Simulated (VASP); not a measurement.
A run of VASP 6.6.1 is set up as follows.

INCAR

```
PREC     = Accurate       # precision mode
ENCUT    = 520            # plane-wave cutoff, eV
EDIFF    = 1E-7           # SCF threshold, eV
ISMEAR   = 0              # smearing method
SIGMA    = 0.15           # smearing width, eV
LREAL    = False          # projectors in reciprocal space
LASPH    = True           # aspherical terms in the spheres
NELM     = 150            # most SCF steps
ALGO     = Normal         # electronic algorithm
ISIF     = 2              # what is computed and relaxed
LWAVE    = False          # write WAVECAR
LCHARG   = False          # write CHGCAR
ISPIN    = 2              # spin polarisation
MAGMOM   = 0.7 0          # initial moments
LORBIT   = 11             # projections on sites
NUPDOWN  = 0.7            # fixed moment
LMAXMIX  = 4              # l up to which the mixer works
NBANDS   = 20             # bands
```

KPOINTS

```
Automatic mesh
0
Gamma
  16 16 16
```

The input POSCAR:

```
ZrS
1.0
    0.0000000000      2.4876726478      2.4876726478
    2.4876726478      0.0000000000      2.4876726478
    2.4876726478      2.4876726478      0.0000000000
Zr S
1 1
Direct
    0.0000000000      0.0000000000      0.0000000000
    0.5000000000      0.5000000000      0.5000000000
```

Potentials or basis: VASP PAW LDA potentials, release 64 (Zr_sv, S).

Run with:

```bash
$ cat potpaw_LDA.64/Zr_sv/POTCAR potpaw_LDA.64/S/POTCAR > POTCAR
$ mpirun -np 1 vasp_std > vasp.out
```

(1) What does it give for the pressure?

## Answers

(1) 19.9 GPa.

Caveat: the cell stands under pressure; the total moment is fixed, so each spin has its own Fermi level and the state may be an excited one.

The LDA single point behind this (2 atoms in its input) took 3.6 min of wall time on one MPI rank of Intel Xeon 6975P-C (Granite Rapids). The host was shared with other jobs, which can slow a run.
